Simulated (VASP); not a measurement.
# SnTe in VASP: settings compared, part 2 of 2

VASP 6.6.1. Earlier steps stand in the parts before.

## Step 3: Single point, r2SCAN (epitaxial 111 strain -2.0%)

The input, POSCAR:

```
SnTe
1.0
    0.0888931017      3.2144368402      3.2144368402
    3.2144368402      0.0888931017      3.2144368402
    3.2144368402      3.2144368402      0.0888931017
Sn Te
1 1
Direct
    0.0000000000      0.0000000000      0.0000000000
    0.5000000000      0.5000000000      0.5000000000
```

The input, INCAR.step1:

```
SYSTEM = SnTe
ALGO = Normal
EDIFF = 1E-5
ENCUT = 550
GGA = PE
GGA_COMPAT = .False.
ISMEAR = -1
LASPH = .True.
LCHARG = .False.
LREAL = .False.
LWAVE = .True.
NBANDS = 17
NELM = 120
PREC = Accurate
SIGMA = 0.02
```

The input, INCAR.step2:

```
SYSTEM = SnTe
ALGO = Normal
EDIFF = 1E-6
ENCUT = 550
GGA_COMPAT = .False.
ISIF = 2
ISMEAR = -1
ISTART = 1
LASPH = .True.
LCHARG = .False.
LMIXTAU = .True.
LREAL = .False.
LWAVE = .False.
METAGGA = R2SCAN
NBANDS = 17
NELM = 120
PREC = Accurate
SIGMA = 0.02
```

The input, KPOINTS:

```
k-points
0
Gamma
  8 8 8
  0 0 0
```

Potentials or basis: VASP PAW PBE potentials, release 64 (Sn_d, Te).

Launch:

```
$ cat potpaw_PBE.64/Sn_d/POTCAR potpaw_PBE.64/Te/POTCAR > POTCAR
$ cp INCAR.step1 INCAR
$ mpirun -np 1 vasp_std > vasp.out
$ cp INCAR.step2 INCAR
$ mpirun -np 1 vasp_std > vasp.out
```

OUTCAR:

```text
SYSTEM = SnTe
   EDIFF = 1E-6
   ENCUT = 550
   ISIF = 2
   ISMEAR = -1
   ISTART = 1
   LASPH = .True.
   LREAL = .False.
   METAGGA = R2SCAN
   NELM = 120
   PREC = Accurate

 ion  position               nearest neighbor table
   1  0.000  0.000  0.000-   2 3.17   2 3.17   2 3.17   2 3.17   2 3.17   2 3.17
   2  0.500  0.500  0.500-   1 3.17   1 3.17   1 3.17   1 3.17   1 3.17   1 3.17

  LATTYP: Found a trigonal (rhomboedric) cell.
 ALAT       =     4.5467692247
 COS(alpha) =     0.5274526435

  Lattice vectors:

 A1 = (   0.0888931017,   3.2144368402,   3.2144368402)
 A2 = (   3.2144368402,   0.0888931017,   3.2144368402)
 A3 = (   3.2144368402,   3.2144368402,   0.0888931017)

Analysis of symmetry for initial positions (statically):
=====================================================================
 Subroutine PRICEL returns:
 Original cell was already a primitive cell.

 Routine SETGRP: Setting up the symmetry group for a
 trigonal (rhombohedral) supercell.

 Subroutine GETGRP returns: Found 12 space group operations
 (whereof 12 operations were pure point group operations)
 out of a pool of 12 trial point group operations.

The static configuration has the point symmetry D_3d.

Analysis of symmetry for dynamics (positions and initial velocities):
=====================================================================
 Subroutine PRICEL returns:
 Original cell was already a primitive cell.

 Routine SETGRP: Setting up the symmetry group for a
 trigonal (rhombohedral) supercell.

 Subroutine GETGRP returns: Found 12 space group operations
 (whereof 12 operations were pure point group operations)
 out of a pool of 12 trial point group operations.

The dynamic configuration has the point symmetry D_3d.

 Subroutine INISYM returns: Found 12 space group operations
 (whereof 12 operations are pure point group operations),
 and found     1 'primitive' translations

----------------------------------------------------------------------------------------

                                     Primitive cell

  volume of cell :      63.6722

  direct lattice vectors                    reciprocal lattice vectors
     0.088893102  3.214436840  3.214436840    -0.162153959  0.157790372  0.157790372
     3.214436840  0.088893102  3.214436840     0.157790372 -0.162153959  0.157790372
     3.214436840  3.214436840  0.088893102     0.157790372  0.157790372 -0.162153959

  length of vectors
     4.546769225  4.546769225  4.546769225     0.275843269  0.275843269  0.275843269

  position of ions in fractional coordinates (direct lattice)
     0.000000000  0.000000000  0.000000000
     0.500000000  0.500000000  0.500000000

  ion indices of the primitive-cell ions
   primitive index   ion index
                 1           1
                 2           2

----------------------------------------------------------------------------------------

 KPOINTS: k-points

Automatic generation of k-mesh.
 Grid dimensions read from file:
 generate k-points for:    8    8    8

 Generating k-lattice:

  Cartesian coordinates                     Fractional coordinates (reciprocal lattice)
    -0.020269245  0.019723796  0.019723796     0.125000000  0.000000000  0.000000000
     0.019723796 -0.020269245  0.019723796     0.000000000  0.125000000  0.000000000
     0.019723796  0.019723796 -0.020269245     0.000000000  0.000000000  0.125000000

  Length of vectors
     0.034480409  0.034480409  0.034480409

  Shift w.r.t. Gamma in fractional coordinates (k-lattice)
     0.000000000  0.000000000  0.000000000

 Subroutine IBZKPT returns following result:
 ===========================================

 Found     65 irreducible k-points:

 Following reciprocal coordinates:
            Coordinates               Weight
  0.000000  0.000000  0.000000      1.000000
  0.125000  0.000000 -0.000000      6.000000
  0.250000  0.000000 -0.000000      6.000000
  0.375000 -0.000000  0.000000      6.000000
  0.500000  0.000000 -0.000000      3.000000
  0.125000  0.125000 -0.000000      6.000000
[... 16 lines left out ...]
  0.250000  0.125000  0.125000      6.000000
  0.375000  0.125000  0.125000      6.000000
 [... further k-points ...]
   k-points           NKPTS =     65   k-points in BZ     NKDIM =     65   number of bands    NBANDS=     17
   number of dos      NEDOS =    301   number of ions     NIONS =      2
   total plane-waves  NPLWV =  46656
   dimension x,y,z NGX =    36 NGY =   36 NGZ =   36
   dimension x,y,z NGXF=    72 NGYF=   72 NGZF=   72
   ions per type =               1   1
   NGX,Y,Z   is equivalent  to a cutoff of  13.16, 13.16, 13.16 a.u.
   NGXF,Y,Z  is equivalent  to a cutoff of  26.33, 26.33, 26.33 a.u.
 SYSTEM =  SnTe
   PREC   = accura    normal or accurate (medium, high low for compatibility)
   ISTART =      1    job   : 0-new  1-cont  2-samecut
   ICHARG =      0    charge: 1-file 2-atom 10-const
   ISPIN  =      1    spin polarized calculation?
   LNONCOLLINEAR =      F non collinear calculations
   LSORBIT =      F    spin-orbit coupling
   LASPH  =      T    aspherical Exc in radial PAW
   ENCUT  =  550.0 eV  40.42 Ry    6.36 a.u.   8.69  8.69  8.69*2*pi/ulx,y,z
   NELM   =    120;   NELMIN=  2; NELMDL=  0     # of ELM steps
   EDIFF  = 0.1E-05   stopping-criterion for ELM
   LREAL  =      F    real-space projection
   EDIFFG = 0.1E-04   stopping-criterion for IOM
   NSW    =      0    number of steps for IOM
   IBRION =     -1    ionic relax: 0-MD 1-quasi-New 2-CG
   NFREE  =      0    steps in history (QN), initial steepest desc. (CG)
   ISIF   =      2    stress and relaxation
   ISYM   =      2    0-nonsym 1-usesym 2-fastsym
   POTIM  = 0.5000    time-step for ionic-motion
   TEBEG  =    0.0;   TEEND  =   0.0 temperature during run
   PSTRESS=    0.0 pullay stress
   NELECT =      20.0000    total number of electrons
   NUPDOWN=      -1.0000    fix difference up-down
   EMIN   =  10.00;   EMAX   =-10.00  energy-range for DOS
   EFERMI =   0.00;   METHOD = LEGACY
   ISMEAR =    -1;   SIGMA  =   0.02  broadening in eV -4-tet -1-fermi 0-gaus
   EFERMI_NEDOS =   21; number of points for ismear=-14 and -15
   IALGO  =     38    algorithm
   IMIX   =      4    mixing-type and parameters
     AMIX     =   0.40;   BMIX     =  1.00
     AMIX_MAG =   1.60;   BMIX_MAG =  1.00
  volume/ion in A,a.u.               =      31.84       214.84
  Fermi-wavevector in a.u.,A,eV,Ry     =   1.112845  2.102973 16.849794  1.238425
  Thomas-Fermi vector in A             =   2.249424
   LORBIT       =      0    0 simple, 1 ext, 2 COOP (PROOUT), +10 PAW based schemes
   METAGGA = R2SCAN    functional components
   LHFCALC =     F    Hartree Fock is set to
   AEXX    =    0.0000 exact exchange contribution
   IVDW    =     0    specifies the selected vdW correction
   LEPSILON=     F    determine dielectric tensor
   LRPA    =     F    only Hartree local field effects (RPA)
 non-spin polarized calculation
  energy-cutoff  :      550.00
  volume of cell :       63.67
 maximum number of plane-waves:      1895
   NGX = 17   NGY = 17   NGZ = 17

 number of electron      19.9999995 magnetization

 Free energy of the ion-electron system (eV)
  ---------------------------------------------------
  ext. energy  EPLUGINS =         0.00000000
  ---------------------------------------------------
  free energy    TOTEN  =       -50.67690230 eV

  energy without entropy =      -50.67662913  energy(sigma->0) =      -50.67676572

 E-fermi :   6.7559     XC(G=0):  -9.9846

 val. band max:        6.7547978230   @ k =   0.5000   0.0000  -0.0000
 cond. band min:       7.0754785680   @ k =   0.5000   0.0000  -0.0000
 fundamental gap:      0.3206807450
 Fermi energy:         6.7559319873

 k-point     1 :       0.0000    0.0000    0.0000
  band No.  band energies     occupation
      1     -15.9616      2.00000
      2     -15.9616      2.00000
      3     -15.9519      2.00000
      4     -15.9518      2.00000
      5     -15.9518      2.00000
      6      -6.5647      2.00000
[... 9 lines left out ...]
     16      11.9727      0.00000
     17      13.8386      0.00000
[... 441 lines left out ...]
 k-point    24 :       0.3750    0.1250    0.1250
  band No.  band energies     occupation
      1     -15.9652      2.00000
      2     -15.9649      2.00000
      3     -15.9504      2.00000
      4     -15.9481      2.00000
      5     -15.9473      2.00000
      6      -5.7839      2.00000
[... 9 lines left out ...]
     16      14.5929      0.00000
     17      16.0831      0.00000

 [... further k-points ...]

------------------------ aborting loop because EDIFF is reached ----------------------------------------

  FORCE on cell =-STRESS in cart. coord.  units (eV):
  Direction    XX          YY          ZZ          XY          YZ          ZX
  --------------------------------------------------------------------------------------
  -------------------------------------------------------------------------------------
  Total        0.2648805      0.2648805      0.2648805     -0.1801975     -0.1801975     -0.1801975
  in kB        6.6651604      6.6651604      6.6651604     -4.5342907     -4.5342907     -4.5342907
  external PRESSURE =       6.6651604 kB  Pullay stress =       0.0000000 kB

 VOLUME and BASIS-vectors are now :
 -----------------------------------------------------------------------------
  energy-cutoff  :      550.00
  volume of cell :       63.67
      direct lattice vectors                 reciprocal lattice vectors
     0.088893102  3.214436840  3.214436840    -0.162153959  0.157790372  0.157790372
     3.214436840  0.088893102  3.214436840     0.157790372 -0.162153959  0.157790372
     3.214436840  3.214436840  0.088893102     0.157790372  0.157790372 -0.162153959

 POSITION                                       TOTAL-FORCE (eV/Angst)
 -----------------------------------------------------------------------------------
      0.00000      0.00000      0.00000        -0.000000     -0.000000     -0.000000
      3.25888      3.25888      3.25888         0.000000      0.000000      0.000000
 -----------------------------------------------------------------------------------
    total drift:                               -0.000000      0.000000      0.000000

  FREE ENERGIE OF THE ION-ELECTRON SYSTEM (eV)
  ---------------------------------------------------
  free  energy   TOTEN  =       -50.6769023026 eV

  energy  without entropy=      -50.6766291328  energy(sigma->0) =      -50.67676572
```

Wall time 5.7 min (1 thread of Intel Xeon 8481C, shared host); peak memory 0.27 GiB.

What came out:

```
Free energy            : -50.6769 eV
Pressure               : 0.7 GPa
Band gap on the k mesh : zero (bands 10 and 11 overlap by 0.33 eV)
```

Caveat: the cell differs from its parent crystal (epitaxial 111 strain -2.0%); semilocal functionals underestimate gaps, and a narrow one can read as zero; the PAW data sets were made with another functional, which shifts forces and pressure a little; spin-orbit coupling is left out, which moves the levels of the heavy elements.

## Step 4: Single point, HSE06

This run uses another cell than the first one, of 32.44 Å³/atom.

The input, POSCAR:

```
SnTe
1.0
    0.0000000000      3.1893303454      3.1893303454
    3.1893303454      0.0000000000      3.1893303454
    3.1893303454      3.1893303454      0.0000000000
Sn Te
1 1
Direct
    0.0000000000      0.0000000000      0.0000000000
    0.5000000000      0.5000000000      0.5000000000
```

The input, INCAR.step1:

```
SYSTEM = SnTe
ALGO     = Normal         ! electronic algorithm
EDIFF    = 1E-5           ! SCF threshold, eV
ENCUT    = 520            ! plane-wave cutoff, eV
GGA      = PE             ! functional
ISIF     = 2              ! what is computed and relaxed
ISMEAR   = -1             ! smearing method
LASPH    = .True.         ! aspherical terms in the spheres
LREAL    = .False.        ! projectors in reciprocal space
LWAVE    = .True.         ! write WAVECAR
NBANDS   = 17             ! bands
NELM     = 80             ! most SCF steps
PREC     = Accurate       ! precision mode
SIGMA    = 0.02           ! smearing width, eV
```

The input, INCAR.step2:

```
SYSTEM = SnTe
ALGO     = Normal         ! electronic algorithm
EDIFF    = 1E-6           ! SCF threshold, eV
ENCUT    = 520            ! plane-wave cutoff, eV
GGA      = PE             ! functional
HFSCREEN = 0.2079         ! screening, 1/A
ISIF     = 2              ! what is computed and relaxed
ISMEAR   = -1             ! smearing method
ISTART   = 1            
LASPH    = .True.         ! aspherical terms in the spheres
LCHARG   = .True.         ! write CHGCAR
LELF     = .True.         ! ELF
LHFCALC  = .True.         ! exact exchange
LREAL    = .False.        ! projectors in reciprocal space
LVHAR    = .True.       
LWAVE    = .False.        ! write WAVECAR
NBANDS   = 17             ! bands
NELM     = 80             ! most SCF steps
PREC     = Accurate       ! precision mode
PRECFOCK = Normal       
SIGMA    = 0.02           ! smearing width, eV
```

The input, KPOINTS:

```
k-points
0
Gamma
  6 6 6
  0 0 0
```

Launch:

```
$ cat potpaw_PBE.64/Sn_d/POTCAR potpaw_PBE.64/Te/POTCAR > POTCAR
$ cp INCAR.step1 INCAR
$ mpirun -np 1 vasp_std > vasp.out
$ cp INCAR.step2 INCAR
$ mpirun -np 1 vasp_std > vasp.out
```

It took 67 min on 1 thread of Intel Xeon Platinum 8488C (Sapphire Rapids), shared host; peak memory 0.34 GiB.

Results (log left out):

```
Free energy            : -9.0301 eV
Pressure               : -0.5 GPa
Band gap on the k mesh : 0.20 eV
```

Levels at points of the mesh, in eV from the valence-band top:
| k point | band 6 | band 7 | band 8 | band 9 | band 10 | band 11 | band 12 | band 13 | band 14 | band 15 |
| --- | --- | --- | --- | --- | --- | --- | --- | --- | --- | --- |
| (0.00, 0.00, 0.00) | -13.97 | -5.24 | -2.44 | -2.44 | -2.44 | 3.80 | 3.80 | 3.80 | 5.22 | 5.22 |
| (0.50, 0.00, 0.00) | -12.62 | -9.15 | -2.10 | -2.10 | 0.00 | 0.20 | 0.60 | 0.60 | 8.31 | 9.28 |
| (0.50, 0.50, 0.00) | -12.31 | -7.13 | -6.09 | -4.13 | -4.13 | 2.56 | 5.41 | 5.41 | 6.89 | 9.54 |

Caveat: the PAW data sets were made with another functional, which shifts forces and pressure a little; spin-orbit coupling is left out, which moves the levels of the heavy elements. A k mesh can miss the band edges.

## Step 5: Single point, PBE (epitaxial 111 strain -1.0%)

The input, INCAR:

```
SYSTEM = SnTe
PREC = Accurate ; ENCUT = 500
EDIFF = 1E-6 ; ISMEAR = -1
SIGMA = 0.02 ; LREAL = .FALSE.
LASPH = .TRUE. ; NELM = 120
ALGO = Normal ; ISIF = 2
LWAVE = .FALSE. ; LCHARG = .FALSE.
GGA = PE ; NBANDS = 17
GGA_COMPAT = .FALSE.
```

The input, KPOINTS:

```
regular mesh
0
G
  8 8 8
  0 0 0
```

The input, POSCAR:

```
SnTe
1.0
    0.0468976619      3.2043347039      3.2043347039
    3.2043347039      0.0468976619      3.2043347039
    3.2043347039      3.2043347039      0.0468976619
Sn Te
1 1
Direct
    0.0000000000      0.0000000000      0.0000000000
    0.5000000000      0.5000000000      0.5000000000
```

Launch:

```
$ cat potpaw_PBE.64/Sn_d/POTCAR potpaw_PBE.64/Te/POTCAR > POTCAR
$ mpirun -np 1 vasp_std > vasp.out
```

It took 84 s on 1 thread of Intel Xeon 8481C, shared host; peak memory 0.24 GiB.

Results (log left out):

* Free energy: -7.5577 eV
* Pressure: 0.9 GPa
* Band gap on the k mesh: zero (bands 10 and 11 overlap by 0.14 eV)

Stress tensor (GPa, compression positive):
```
 0.90 -0.20 -0.20
-0.20  0.90 -0.20
-0.20 -0.20  0.90
```

Levels at points of the mesh, in eV from the Fermi level:
| k point | band 7 | band 8 | band 9 | band 10 | band 11 | band 12 | band 13 | band 14 |
| --- | --- | --- | --- | --- | --- | --- | --- | --- |
| (0.00, 0.00, 0.00) | -4.80 | -2.21 | -2.00 | -2.00 | 3.26 | 3.26 | 3.33 | 4.63 |
| (0.50, 0.00, 0.00) | -8.17 | -1.80 | -1.73 | -0.03 | 0.00 | 0.35 | 0.42 | 7.71 |
| (0.50, 0.50, 0.00) | -6.45 | -5.38 | -3.68 | -3.54 | 2.28 | 4.75 | 4.80 | 6.17 |
| (0.50, 0.50, 0.50) | -8.25 | -1.67 | -1.67 | 0.14 | 0.16 | 0.51 | 0.51 | 7.63 |

Caveat: the cell differs from its parent crystal (epitaxial 111 strain -1.0%); semilocal functionals underestimate gaps, and a narrow one can read as zero; spin-orbit coupling is left out, which moves the levels of the heavy elements.

## Step 6: Single point, r2SCAN (epitaxial 111 strain -1.0%)

POSCAR is that of step 5.

The input, INCAR.step1:

```
ALGO     = Normal         # electronic algorithm
EDIFF    = 1E-5           # SCF threshold, eV
ENCUT    = 550            # plane-wave cutoff, eV
GGA      = PE             # functional
GGA_COMPAT= F            
ISMEAR   = -1             # smearing method
LASPH    = T              # aspherical terms in the spheres
LCHARG   = F              # write CHGCAR
LREAL    = F              # projectors in reciprocal space
LWAVE    = T              # write WAVECAR
NBANDS   = 17             # bands
NELM     = 120            # most SCF steps
PREC     = Accurate       # precision mode
SIGMA    = 0.02           # smearing width, eV
```

The input, INCAR.step2:

```
ALGO     = Normal         # electronic algorithm
EDIFF    = 1E-6           # SCF threshold, eV
ENCUT    = 550            # plane-wave cutoff, eV
GGA_COMPAT= F            
ISIF     = 2              # what is computed and relaxed
ISMEAR   = -1             # smearing method
ISTART   = 1            
LASPH    = T              # aspherical terms in the spheres
LCHARG   = F              # write CHGCAR
LMIXTAU  = T            
LREAL    = F              # projectors in reciprocal space
LWAVE    = F              # write WAVECAR
METAGGA  = R2SCAN         # meta-GGA
NBANDS   = 17             # bands
NELM     = 120            # most SCF steps
PREC     = Accurate       # precision mode
SIGMA    = 0.02           # smearing width, eV
```

The input, KPOINTS:

```
k-points
0
Gamma
  8 8 8
```

Potentials or basis: VASP PAW PBE potentials, release 64 (Sn_d, Te).

Launch:

```
$ cat potpaw_PBE.64/Sn_d/POTCAR potpaw_PBE.64/Te/POTCAR > POTCAR
$ cp INCAR.step1 INCAR
$ mpirun -np 1 vasp_std > vasp.out
$ cp INCAR.step2 INCAR
$ mpirun -np 1 vasp_std > vasp.out
```

Run time: 3.2 min. Hardware: 1 thread of Intel Xeon 8481C, shared host; peak memory 0.26 GiB.

The run converged. Its results:

```yaml
Free_energy: -50.6844 eV
Pressure: 0.2 GPa
Band_gap_on_the_k_mesh: zero (bands 10 and 11 overlap by 0.09 eV)
```

Stress tensor (GPa, compression positive):
```
 0.23 -0.22 -0.22
-0.22  0.23 -0.22
-0.22 -0.22  0.23
```

Levels at points of the mesh, in eV from the Fermi level:
| k point | band 6 | band 7 | band 8 | band 9 | band 10 | band 11 | band 12 | band 13 | band 14 | band 15 |
| --- | --- | --- | --- | --- | --- | --- | --- | --- | --- | --- |
| (0.00, 0.00, 0.00) | -13.32 | -4.90 | -2.59 | -2.38 | -2.38 | 3.31 | 3.31 | 3.39 | 4.81 | 5.07 |
| (0.50, 0.00, 0.00) | -12.02 | -8.67 | -2.15 | -2.07 | -0.07 | 0.01 | 0.25 | 0.29 | 8.10 | 8.71 |
| (0.50, 0.50, 0.00) | -11.73 | -6.79 | -5.81 | -4.09 | -3.94 | 2.39 | 4.89 | 4.96 | 6.45 | 9.07 |
| (0.50, 0.50, 0.50) | -12.07 | -8.76 | -2.01 | -2.01 | 0.10 | 0.22 | 0.38 | 0.38 | 8.02 | 8.86 |

Caveat: the cell differs from its parent crystal (epitaxial 111 strain -1.0%); semilocal functionals underestimate gaps, and a narrow one can read as zero; the PAW data sets were made with another functional, which shifts forces and pressure a little; spin-orbit coupling is left out, which moves the levels of the heavy elements.

## Step 7: Overview

```tsv
level	spin	cell	k mesh	cutoff (eV)	grid for exact exchange (PRECFOCK)	share of exact exchange	screening parameter	gap on the mesh (eV)	pressure (GPa)
r2SCAN	non-collinear, zero start, SOC	a = 4.473 Å, angles 61.9°, 2 atoms	8 × 8 × 8	520	-	-	-	-	-0.9
r2SCAN	off	a = 4.547 Å, angles 58.2°, 2 atoms	8 × 8 × 8	550	-	-	-	none	0.7
HSE06	off	a = 4.510 Å, angles 60.0°, 2 atoms	6 × 6 × 6	520	Normal	0.25	0.2079 1/Å	0.20	-0.5
PBE	off	a = 4.532 Å, angles 59.0°, 2 atoms	8 × 8 × 8	500	-	-	-	none	0.9
r2SCAN	off	a = 4.532 Å, angles 59.0°, 2 atoms	8 × 8 × 8	550	-	-	-	none	0.2
```

Alike in all rows: task single point; potentials or basis VASP PAW PBE potentials, release 64 (Sn_d, Te); smearing fermi-dirac 0.02 eV.

Caveats: the PAW data sets were made with another functional, which shifts forces and pressure a little (at least some runs); spin-orbit coupling is left out, which moves the levels of the heavy elements (at least some runs); semilocal functionals underestimate gaps, and a narrow one can read as zero (at least some runs).

Total energies depend on the potentials used, so only differences within one code and one set of settings carry meaning.

The gap in the log of VASP goes by the Fermi energy; the results here count the filled bands.